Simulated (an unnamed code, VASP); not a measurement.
## Two plane-wave programs on CoO

```
Co O
1.0
     1.66390    0.96065    5.33055
    -1.66390    0.96065    5.33055
     0.00000   -1.92131    5.33055
Co O
2 2
Cartesian
  0.0000 0.0000 15.9835
  0.0000 0.0000 7.9877
  0.0000 0.0000 6.0049
  0.0000 0.0000 14.0012
```

Alike in both runs: task single point; functional PBEsol; k mesh 8 × 8 × 8; collinear spin; Hubbard terms Co d U = 4.5 eV.

```csv
,VASP,unnamed code
version,VASP 6.6.1,unnamed code
potentials or method,"VASP PAW PBE potentials, release 64 (Co, O), cutoff 520 eV","plane waves, PAW"
occupations,"methfessel-paxton of order 1, width 0.1 eV","cold, width 0.1 eV"
valence electrons in the cell,30,46
```

|  | VASP | unnamed code | unnamed code less VASP |
| --- | --- | --- | --- |
| net moment per atom (μB) | 0.00 | 0.00 | 0.000 |
| size of the moment on the site where the two differ most (μB) | 2.70 | 2.45 | -0.249 |

VASP's potentials were made for PBE, not for PBEsol. Site moments also hang on the region over which each program counts them. The programs project onto different local orbitals, so the same U acts differently, and such runs can settle in different states. VASP's potentials hold 30 valence electrons a cell and the unnamed code's 46, so a difference there can come from the potentials and not from the codes. The unnamed code's warnings: stability check not made, structure snapped to symmetry.
